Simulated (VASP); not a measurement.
Write the native input for VASP 6.6.1 that does the following.

* Task: single point
* Functional: r2SCAN
* Potentials or basis: VASP PAW PBE potentials, release 64 (Si, C)
* Cutoff: 520 eV
* k mesh: 7 × 5 × 2
* Occupations: gaussian, width 0.05 eV
* Spin: no spin polarisation
* Dipole correction: no
* Further INCAR settings: LREAL = Auto; ALGO = Normal; EDIFF = 1e-06; NBANDS = 46

Crystal: SiC.

```
Si C
1.0
     1.53760   -2.66320    0.00000
     0.00000    0.00000   -5.04817
     9.37934    5.06007    0.00000
Si C
8 8
Direct
  0.41667 0.99540 0.83333
  0.99167 0.99540 0.08333
  0.46667 0.99540 0.33333
  0.94167 0.99540 0.58333
  0.90833 0.49540 0.91667
  0.48333 0.49540 0.16667
  0.95833 0.49540 0.41667
  0.43333 0.49540 0.66667
  0.41667 0.61960 0.83333
  0.99167 0.61960 0.08333
  0.46667 0.61960 0.33333
  0.94167 0.61960 0.58333
  0.90833 0.11960 0.91667
  0.48333 0.11960 0.16667
  0.95833 0.11960 0.41667
  0.43333 0.11960 0.66667
```

This cell differs from its parent crystal: the part above a cut slid along it.

The input as run:

POSCAR

```
SiC
1.0
    1.5375975033     -2.6631969973      0.0000000000
    0.0000000000      0.0000000000     -5.0481668562
    9.3793447701      5.0600742949      0.0000000000
Si C
8 8
Direct
    0.4166666667      0.9953971175      0.8333333333
   -0.0083333333      0.9953971175      0.0833333333
    0.4666666667      0.9953971175      0.3333333333
   -0.0583333333      0.9953971175      0.5833333333
    0.9083333333      0.4953971175      0.9166666667
    0.4833333333      0.4953971175      0.1666666667
    0.9583333333      0.4953971175      0.4166666667
    0.4333333333      0.4953971175      0.6666666667
    0.4166666667      0.6196028825      0.8333333333
   -0.0083333333      0.6196028825      0.0833333333
    0.4666666667      0.6196028825      0.3333333333
   -0.0583333333      0.6196028825      0.5833333333
    0.9083333333      0.1196028825      0.9166666667
    0.4833333333      0.1196028825      0.1666666667
    0.9583333333      0.1196028825      0.4166666667
    0.4333333333      0.1196028825      0.6666666667
```

INCAR.step1

```
SYSTEM = SiC
ALGO = Normal ; EDIFF = 1E-4
ENCUT = 520 ; GGA = PE
ISMEAR = 0 ; LASPH = .TRUE.
LCHARG = .FALSE. ; LREAL = Auto
LWAVE = .TRUE. ; NBANDS = 46
NELM = 60 ; PREC = Accurate
SIGMA = 0.05
```

INCAR.step2

```
SYSTEM = SiC
ALGO = Normal ; EDIFF = 1E-6
ENCUT = 520 ; ISIF = 2
ISMEAR = 0 ; ISTART = 1
LASPH = .TRUE. ; LCHARG = .TRUE.
LELF = .TRUE. ; LMIXTAU = .TRUE.
LREAL = Auto ; LVHAR = .TRUE.
LWAVE = .FALSE. ; METAGGA = R2SCAN
NBANDS = 46 ; NELM = 60
PREC = Accurate ; SIGMA = 0.05
```

KPOINTS

```
k-points
0
G
  7 5 2
  0 0 0
```

Potentials or basis: VASP PAW PBE potentials, release 64 (Si, C).

Launch:

```sh
$ cat potpaw_PBE.64/Si/POTCAR potpaw_PBE.64/C/POTCAR > POTCAR
$ cp INCAR.step1 INCAR
$ mpirun -np 1 vasp_std > vasp.out
$ cp INCAR.step2 INCAR
$ mpirun -np 1 vasp_std > vasp.out
```

Results of the run:

```yaml
Pressure: -0.4 GPa
Largest_force: 0.934 eV/Å
Band_gap_on_the_k_mesh: 2.54 eV (least direct gap 3.06 eV)
```

Caveat: the cell differs from its parent crystal (the part above a cut slid along it); the stress differs along the axes, from -5 to 4 GPa; the PAW data sets were made with another functional, which shifts forces and pressure a little.

It took 17 min on 1 thread of Intel Xeon 8259CL, on a shared host, peak memory 0.35 GiB.
